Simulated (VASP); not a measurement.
Here is a VASP 6.6.1 calculation.

INCAR

```
ALGO = Normal
EDIFF = 1E-6
ENCUT = 520
GGA = PE
GGA_COMPAT = F
ISIF = 2
ISMEAR = -1
LASPH = T
LCHARG = F
LREAL = Auto
LWAVE = F
NBANDS = 120
NELECT = 194.0
NELM = 120
PREC = Accurate
SIGMA = 0.01
```

File KPOINTS:

```
k-points
0
Gamma
  1 1 1
```

Contents of POSCAR:

```
Si12HO24
1.0
   -2.5104095100      4.3481568300      5.5092742100
    5.0208190300      0.0000000000      5.5092742100
    5.0208190300      8.6963136500      0.0000000000
Si O H
12 24 1
Direct
    0.3998006941      0.9126928802      0.0432709647
    0.8925251782      0.4439835377      0.2803597764
   -0.0099269678      0.0081218298      0.2635884704
    0.4978768515      0.4928362247      0.0167403539
    0.0779558849      0.5853717806      0.4544474528
    0.5925641495      0.0615554065      0.2074637851
    0.4242992963      0.9272230125      0.5494496069
    0.9052729313      0.4284593753      0.7882360960
    0.0098558757      0.0007221056      0.7602770982
    0.4955382336      0.5125074342      0.5011130257
    0.0989576185      0.5767348335      0.9482404944
    0.5992720018      0.0892219550      0.7284357036
    0.0446939979      0.4914695488      0.3416875940
    0.5551074263      0.9579504978      0.1036225105
    0.0367414672      0.8228770269      0.3991584800
    0.5584983761      0.2974118255      0.1411703304
    0.1811804544      0.0178622794      0.1255502060
    0.6685836767      0.5503251566      0.3480798234
    0.3030959446      0.5050315564      0.4619082820
    0.8206026484      0.9770223422      0.2118497635
    0.4244863544      0.6747096139      0.0921329187
    0.9220840527      0.2079036304      0.3171333325
    0.4523364022      0.0206602033      0.3716773007
    0.9374056538      0.5312885320      0.1040773413
    0.0662128272      0.4847325214      0.8350185533
    0.5733188135      0.9682107377      0.6121589100
    0.0764365376      0.8110242810      0.8895570305
    0.5719742334      0.3046114684      0.6009209811
    0.1950010510      0.0249117640      0.6179641242
    0.6859662646      0.5197577105      0.8766439906
    0.3179631047      0.4732565431      0.9697629242
    0.8361823558      0.9671880377      0.7161626442
    0.4433736227      0.6921164185      0.5757281942
    0.9496999251      0.1920461126      0.8249490615
    0.4284589179     -0.0190612524      0.8690650699
    0.9282376912      0.5234134148      0.6136233303
    0.6009766275      0.2018185922      0.8302051493
```

Potentials or basis: VASP PAW PBE potentials, release 64 (Si, O, H).

Command:

```bash
$ cat potpaw_PBE.64/Si/POTCAR potpaw_PBE.64/O/POTCAR potpaw_PBE.64/H/POTCAR > POTCAR
$ mpirun -np 1 vasp_gam > vasp.out
```

Q: What does it give for the largest force?

A: 0.067 eV/Å.

Forces on the atoms (eV/Å):
```
Si   0.021  0.030 -0.015
Si  -0.004 -0.003  0.006
Si   0.016  0.009 -0.003
Si  -0.005  0.008  0.001
Si  -0.013 -0.006 -0.001
Si  -0.015 -0.010  0.009
Si  -0.011 -0.058 -0.032
Si   0.015 -0.023  0.001
Si   0.014  0.031  0.020
Si  -0.002 -0.022 -0.014
Si  -0.018  0.009 -0.012
Si  -0.011 -0.020  0.022
O    0.013 -0.007 -0.006
O    0.013 -0.005 -0.013
O   -0.012 -0.003  0.000
O   -0.014 -0.008 -0.002
O   -0.011  0.009  0.002
O    0.018  0.014 -0.008
O    0.010  0.021  0.017
O    0.012  0.010  0.002
O    0.008 -0.010  0.002
O   -0.008 -0.016  0.005
O   -0.001  0.031 -0.009
O   -0.016  0.004  0.011
O    0.021  0.000  0.000
O    0.021  0.045  0.033
O   -0.001 -0.014  0.007
O   -0.010  0.019 -0.017
O   -0.003  0.011  0.000
O   -0.006  0.013 -0.007
O    0.020  0.001  0.003
O    0.007 -0.011 -0.020
O    0.007 -0.011  0.010
O   -0.015 -0.010 -0.001
O   -0.018 -0.031  0.008
O   -0.008  0.007  0.006
H   -0.016 -0.002 -0.004
```

Caveat: the k points lie up to 0.92 Å⁻¹ apart, too coarse for converged energies, forces and pressures; the cell carries a net charge on a neutralising background, which shifts energy and pressure.

The PBE single point behind this (37 atoms in its input) took 1.7 min (wall time) on one MPI rank of Intel Xeon 8481C. The host was shared with other jobs.
